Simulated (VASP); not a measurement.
# WO (R3m) in VASP: single point with PBE

Aim: the single point of WO with PBE.

Everything below comes from runs of VASP 6.6.1. Logs are shortened: lines on timing, memory, paths and dates and some standing lists are left out, and cuts for length are marked.

### Step 1. The cell of the first run

It takes space group R3m (No. 160, trigonal). The conventional cell has a = 3.253 Å, b = 3.253 Å, c = 7.967 Å, α = 90.00°, β = 90.00°, γ = 120.00°. W (site symmetry 3m) has 4 O at 1.80 to 2.06 Å within 2.4 Å. O (site symmetry 3m) has 4 W at 1.80 to 2.06 Å within 2.4 Å.

### Step 2. Single point, PBE

INCAR

```
SYSTEM = WO
ALGO = Normal ; EDIFF = 1E-6
ENCUT = 600 ; GGA = PE
GGA_COMPAT = .False. ; ISIF = 2
ISMEAR = -1 ; LASPH = .True.
LCHARG = .True. ; LELF = .True.
LREAL = .False. ; LVHAR = .True.
LWAVE = .False. ; NBANDS = 17
NELM = 120 ; PREC = Accurate
SIGMA = 0.05
```

KPOINTS

```
k-points
0
Gamma
  3 3 3
  0 0 0
```

POSCAR

```
WO
1.0
    0.0000000000      2.3000000000      2.3000000000
    2.3000000000      0.0000000000      2.3000000000
    2.3000000000      2.3000000000      0.0000000000
W O
1 1
Direct
    0.0000000000      0.0000000000      0.0000000000
    0.2259196706      0.2259196706      0.2259196706
```

Potentials or basis: VASP PAW PBE potentials, release 64 (W_sv, O).

The run is started by

```sh
$ cat potpaw_PBE.64/W_sv/POTCAR potpaw_PBE.64/O/POTCAR > POTCAR
$ mpirun -np 1 vasp_std > vasp.out
```

OUTCAR:

```text
SYSTEM = WO
   EDIFF = 1E-6
   ENCUT = 600
   GGA = PE
   ISIF = 2
   ISMEAR = -1
   LASPH = .True.
   LREAL = .False.
   NELM = 120
   PREC = Accurate

 ion  position               nearest neighbor table
   1  0.000  0.000  0.000-   2 1.80   2 2.06   2 2.06   2 2.06
   2  0.226  0.226  0.226-   1 1.80   1 2.06   1 2.06   1 2.06

  LATTYP: Found a face centered cubic cell.
 ALAT       =     4.6000000000

  Lattice vectors:

 A1 = (   0.0000000000,   2.3000000000,   2.3000000000)
 A2 = (   2.3000000000,   0.0000000000,   2.3000000000)
 A3 = (   2.3000000000,   2.3000000000,   0.0000000000)

Analysis of symmetry for initial positions (statically):
=====================================================================
 Subroutine PRICEL returns:
 Original cell was already a primitive cell.

 Routine SETGRP: Setting up the symmetry group for a
 face centered cubic supercell.

 Subroutine GETGRP returns: Found  6 space group operations
 (whereof  6 operations were pure point group operations)
 out of a pool of 48 trial point group operations.

The static configuration has the point symmetry C_3v.

Analysis of symmetry for dynamics (positions and initial velocities):
=====================================================================
 Subroutine PRICEL returns:
 Original cell was already a primitive cell.

 Routine SETGRP: Setting up the symmetry group for a
 face centered cubic supercell.

 Subroutine GETGRP returns: Found  6 space group operations
 (whereof  6 operations were pure point group operations)
 out of a pool of 48 trial point group operations.

The dynamic configuration has the point symmetry C_3v.

 Subroutine INISYM returns: Found  6 space group operations
 (whereof  6 operations are pure point group operations),
 and found     1 'primitive' translations

----------------------------------------------------------------------------------------

                                     Primitive cell

  volume of cell :      24.3340

  direct lattice vectors                    reciprocal lattice vectors
     0.000000000  2.300000000  2.300000000    -0.217391304  0.217391304  0.217391304
     2.300000000  0.000000000  2.300000000     0.217391304 -0.217391304  0.217391304
     2.300000000  2.300000000  0.000000000     0.217391304  0.217391304 -0.217391304

  length of vectors
     3.252691193  3.252691193  3.252691193     0.376532784  0.376532784  0.376532784

  position of ions in fractional coordinates (direct lattice)
     0.000000000  0.000000000  0.000000000
     0.225919671  0.225919671  0.225919671

  ion indices of the primitive-cell ions
   primitive index   ion index
                 1           1
                 2           2

----------------------------------------------------------------------------------------

 KPOINTS: k-points

Automatic generation of k-mesh.
 Grid dimensions read from file:
 generate k-points for:    3    3    3

 Generating k-lattice:

  Cartesian coordinates                     Fractional coordinates (reciprocal lattice)
    -0.072463768  0.072463768  0.072463768     0.333333333  0.000000000  0.000000000
     0.072463768 -0.072463768  0.072463768     0.000000000  0.333333333  0.000000000
     0.072463768  0.072463768 -0.072463768     0.000000000  0.000000000  0.333333333

  Length of vectors
     0.125510928  0.125510928  0.125510928

  Shift w.r.t. Gamma in fractional coordinates (k-lattice)
     0.000000000  0.000000000  0.000000000

 Subroutine IBZKPT returns following result:
 ===========================================

 Found      6 irreducible k-points:

 Following reciprocal coordinates:
            Coordinates               Weight
  0.000000  0.000000  0.000000      1.000000
  0.333333  0.000000  0.000000      6.000000
  0.333333  0.333333  0.333333      2.000000
  0.333333  0.333333  0.000000      6.000000
 -0.333333  0.333333  0.000000      6.000000
  0.333333  0.333333 -0.333333      6.000000
   k-points           NKPTS =      6   k-points in BZ     NKDIM =      6   number of bands    NBANDS=     17
   number of dos      NEDOS =    301   number of ions     NIONS =      2
   total plane-waves  NPLWV =  21952
   dimension x,y,z NGX =    28 NGY =   28 NGZ =   28
   dimension x,y,z NGXF=    56 NGYF=   56 NGZF=   56
   ions per type =               1   1
   NGX,Y,Z   is equivalent  to a cutoff of  14.31, 14.31, 14.31 a.u.
   NGXF,Y,Z  is equivalent  to a cutoff of  28.62, 28.62, 28.62 a.u.
 SYSTEM =  WO
   PREC   = accura    normal or accurate (medium, high low for compatibility)
   ISTART =      0    job   : 0-new  1-cont  2-samecut
   ICHARG =      2    charge: 1-file 2-atom 10-const
   ISPIN  =      1    spin polarized calculation?
   LNONCOLLINEAR =      F non collinear calculations
   LSORBIT =      F    spin-orbit coupling
   LASPH  =      T    aspherical Exc in radial PAW
   ENCUT  =  600.0 eV  44.10 Ry    6.64 a.u.   6.50  6.50  6.50*2*pi/ulx,y,z
   NELM   =    120;   NELMIN=  2; NELMDL= -5     # of ELM steps
   EDIFF  = 0.1E-05   stopping-criterion for ELM
   LREAL  =      F    real-space projection
   EDIFFG = 0.1E-04   stopping-criterion for IOM
   NSW    =      0    number of steps for IOM
   IBRION =     -1    ionic relax: 0-MD 1-quasi-New 2-CG
   NFREE  =      0    steps in history (QN), initial steepest desc. (CG)
   ISIF   =      2    stress and relaxation
   ISYM   =      2    0-nonsym 1-usesym 2-fastsym
   POTIM  = 0.5000    time-step for ionic-motion
   TEBEG  =    0.0;   TEEND  =   0.0 temperature during run
   PSTRESS=    0.0 pullay stress
   NELECT =      20.0000    total number of electrons
   NUPDOWN=      -1.0000    fix difference up-down
   EMIN   =  10.00;   EMAX   =-10.00  energy-range for DOS
   EFERMI =   0.00;   METHOD = LEGACY
   ISMEAR =    -1;   SIGMA  =   0.05  broadening in eV -4-tet -1-fermi 0-gaus
   EFERMI_NEDOS =   21; number of points for ismear=-14 and -15
   IALGO  =     38    algorithm
   IMIX   =      4    mixing-type and parameters
     AMIX     =   0.40;   BMIX     =  1.00
     AMIX_MAG =   1.60;   BMIX_MAG =  1.00
  volume/ion in A,a.u.               =      12.17        82.11
  Fermi-wavevector in a.u.,A,eV,Ry     =   1.533488  2.897872 31.995255  2.351585
  Thomas-Fermi vector in A             =   2.640548
   LORBIT       =      0    0 simple, 1 ext, 2 COOP (PROOUT), +10 PAW based schemes
   GGA     = PE    functional components
   LHFCALC =     F    Hartree Fock is set to
   AEXX    =    0.0000 exact exchange contribution
   IVDW    =     0    specifies the selected vdW correction
   LEPSILON=     F    determine dielectric tensor
   LRPA    =     F    only Hartree local field effects (RPA)
 non-spin polarized calculation
  energy-cutoff  :      600.00
  volume of cell :       24.33
 maximum number of plane-waves:       869
 NGX is ok and might be reduce to    28
   NGX = 13   NGY = 13   NGZ = 13

 number of electron      19.9999998 magnetization

 Free energy of the ion-electron system (eV)
  ---------------------------------------------------
  ext. energy  EPLUGINS =         0.00000000
  ---------------------------------------------------
  free energy    TOTEN  =       -17.68302022 eV

  energy without entropy =      -17.65141520  energy(sigma->0) =      -17.66721771

 E-fermi :  10.0246     XC(G=0): -12.6782

 val. band max:        9.9781432345   @ k =   0.3333   0.0000   0.0000
 cond. band min:      10.1626663569   @ k =   0.3333   0.0000   0.0000
 fundamental gap:      0.1845231223
 Fermi energy:        10.0245980926

 k-point     1 :       0.0000    0.0000    0.0000
  band No.  band energies     occupation
      1     -64.9236      2.00000
      2     -29.3959      2.00000
      3     -28.9567      2.00000
      4     -28.9567      2.00000
      5     -13.0071      2.00000
      6       0.3638      2.00000
      7       0.9093      2.00000
      8       0.9093      2.00000
      9       6.9226      2.00000
     10       9.7654      1.98886
     11       9.7654      1.98886
     12      13.5734      0.00000
     13      13.5734      0.00000
     14      15.4324      0.00000
     15      23.1669      0.00000
     16      24.2125      0.00000
     17      24.2125      0.00000

 k-point     2 :       0.3333    0.0000    0.0000
  band No.  band energies     occupation
      1     -64.9081      2.00000
      2     -29.5414      2.00000
      3     -29.2014      2.00000
      4     -28.9954      2.00000
      5     -12.4355      2.00000
      6       0.5784      2.00000
      7       0.9809      2.00000
      8       1.1938      2.00000
      9       9.1047      2.00000
     10       9.9781      1.43378
     11      10.1627      0.11890
     12      12.7159      0.00000
     13      14.0308      0.00000
     14      14.6366      0.00000
     15      17.4383      0.00000
     16      25.0624      0.00000
     17      26.1845      0.00000

 k-point     3 :       0.3333    0.3333    0.3333
  band No.  band energies     occupation
      1     -64.9063      2.00000
      2     -29.8122      2.00000
      3     -29.0085      2.00000
      4     -29.0085      2.00000
      5     -12.0962      2.00000
      6       0.4684      2.00000
      7       1.7388      2.00000
      8       1.7388      2.00000
      9       8.4956      2.00000
     10       9.2921      2.00000
     11       9.2921      2.00000
     12      13.0179      0.00000
     13      13.0179      0.00000
     14      13.4049      0.00000
     15      18.3326      0.00000
     16      25.6000      0.00000
     17      25.6000      0.00000

 k-point     4 :       0.3333    0.3333    0.0000
  band No.  band energies     occupation
      1     -64.9023      2.00000
      2     -29.6708      2.00000
      3     -29.1638      2.00000
      4     -29.0727      2.00000
      5     -12.1332      2.00000
      6      -0.1924      2.00000
      7       1.6472      2.00000
      8       2.2004      2.00000
      9       7.1800      2.00000
     10      10.6800      0.00000
     11      10.9474      0.00000
     12      12.8125      0.00000
     13      13.5795      0.00000
     14      14.4707      0.00000
     15      21.6535      0.00000
     16      22.6916      0.00000
     17      23.0486      0.00000

 k-point     5 :      -0.3333    0.3333    0.0000
  band No.  band energies     occupation
      1     -64.8975      2.00000
      2     -29.6543      2.00000
      3     -29.2381      2.00000
      4     -29.1406      2.00000
      5     -12.0213      2.00000
      6       0.4752      2.00000
      7       1.4517      2.00000
      8       2.0270      2.00000
      9       7.6266      2.00000
     10       9.5936      1.99964
     11      10.7863      0.00000
     12      13.0557      0.00000
     13      13.8952      0.00000
     14      17.1469      0.00000
     15      18.6203      0.00000
     16      20.1894      0.00000
     17      25.4341      0.00000

 k-point     6 :       0.3333    0.3333   -0.3333
  band No.  band energies     occupation
      1     -64.8966      2.00000
      2     -29.7831      2.00000
      3     -29.2347      2.00000
      4     -29.0601      2.00000
      5     -11.8518      2.00000
      6       0.9708      2.00000
      7       1.6234      2.00000
      8       2.0697      2.00000
      9       6.9117      2.00000
     10       9.4675      1.99997
     11       9.9760      1.45142
     12      13.1433      0.00000
     13      13.2419      0.00000
     14      17.1384      0.00000
     15      19.3786      0.00000
     16      21.0648      0.00000
     17      24.2278      0.00000

------------------------ aborting loop because EDIFF is reached ----------------------------------------

  FORCE on cell =-STRESS in cart. coord.  units (eV):
  Direction    XX          YY          ZZ          XY          YZ          ZX
  --------------------------------------------------------------------------------------
  -------------------------------------------------------------------------------------
  Total        4.2585918      4.2585918      4.2585918      3.7666254      3.7666254      3.7666254
  in kB      280.3903718    280.3903718    280.3903718    247.9987615    247.9987615    247.9987615
  external PRESSURE =     280.3903718 kB  Pullay stress =       0.0000000 kB

 VOLUME and BASIS-vectors are now :
 -----------------------------------------------------------------------------
  energy-cutoff  :      600.00
  volume of cell :       24.33
      direct lattice vectors                 reciprocal lattice vectors
     0.000000000  2.300000000  2.300000000    -0.217391304  0.217391304  0.217391304
     2.300000000  0.000000000  2.300000000     0.217391304 -0.217391304  0.217391304
     2.300000000  2.300000000  0.000000000     0.217391304  0.217391304 -0.217391304

 POSITION                                       TOTAL-FORCE (eV/Angst)
 -----------------------------------------------------------------------------------
      0.00000      0.00000      0.00000        -1.581619     -1.581619     -1.581619
      1.03923      1.03923      1.03923         1.581619      1.581619      1.581619
 -----------------------------------------------------------------------------------
    total drift:                                0.000083      0.000083      0.000083

  FREE ENERGIE OF THE ION-ELECTRON SYSTEM (eV)
  ---------------------------------------------------
  free  energy   TOTEN  =       -17.6830202203 eV

  energy  without entropy=      -17.6514152011  energy(sigma->0) =      -17.66721771
```

It used 8.8 s of CPU time on 1 thread of AMD EPYC 7R13 Processor (Zen 3) (shared host).

Results:

- Free energy: -17.6830 eV
- Pressure: 28.0 GPa
- Largest force: 2.739 eV/Å
- Band gap on the k mesh: zero (band 10 reaches 10.68 eV, above the bottom of band 11 at 9.29 eV)

Forces on the atoms (eV/Å):
```
W   -1.582 -1.582 -1.582
O    1.582  1.582  1.582
```

Levels at points of the mesh, in eV from the Fermi level:
```
           k point  band 7  band 8  band 9  band 10  band 11  band 12  band 13  band 14
(0.00, 0.00, 0.00)   -9.12   -9.12   -3.10    -0.26    -0.26     3.55     3.55     5.41
```

Caveat: the k points lie up to 0.79 Å⁻¹ apart; spin-orbit coupling is left out, which moves the levels of the heavy elements; forces of over 1 eV/Å act on the atoms, so gaps and moduli don't describe the material at rest.
